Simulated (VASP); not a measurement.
## NaH: single point with revPBE

Crystal: NaH.

```xyz
2
Lattice="0.0000 2.3907 2.3907 2.3907 0.0000 2.3907 2.3907 2.3907 0.0000" Properties=species:S:1:pos:R:3 pbc="T T T"
Na    0.0000    0.0000    0.0000
H     2.3907    2.3907    2.3907
```

```json
{
 "Program": "VASP 6.6.1",
 "Task": "single point",
 "Functional": "revPBE",
 "Potentials or basis": "VASP PAW PBE potentials, release 64 (Na_pv, H)",
 "Cutoff": "500 eV",
 "k mesh": "8 × 8 × 8",
 "Occupations": "gaussian, width 0.02 eV",
 "Spin": "no spin polarisation"
}
```

The pressure is 2.0 GPa and the band gap on the k mesh is 3.99 eV (least direct gap 4.84 eV).

Levels at points of the mesh, in eV from the valence-band top:
```tsv
k point	band 2	band 3	band 4	band 5	band 6	band 7
(0.00, 0.00, 0.00)	-22.04	-22.04	-3.63	10.79	16.05	16.05
(0.50, 0.00, 0.00)	-22.05	-22.05	-0.85	3.99	11.13	13.71
(0.50, 0.50, 0.00)	-22.07	-22.07	-0.18	4.86	10.33	11.03
```

It took 7.4 s on 1 thread of AMD EPYC 7R13 Processor (Zen 3), with other jobs on the host, peak memory 0.12 GiB.

Caveat: the PAW data sets were made with another functional, which shifts forces and pressure a little. A k mesh can miss the band edges.
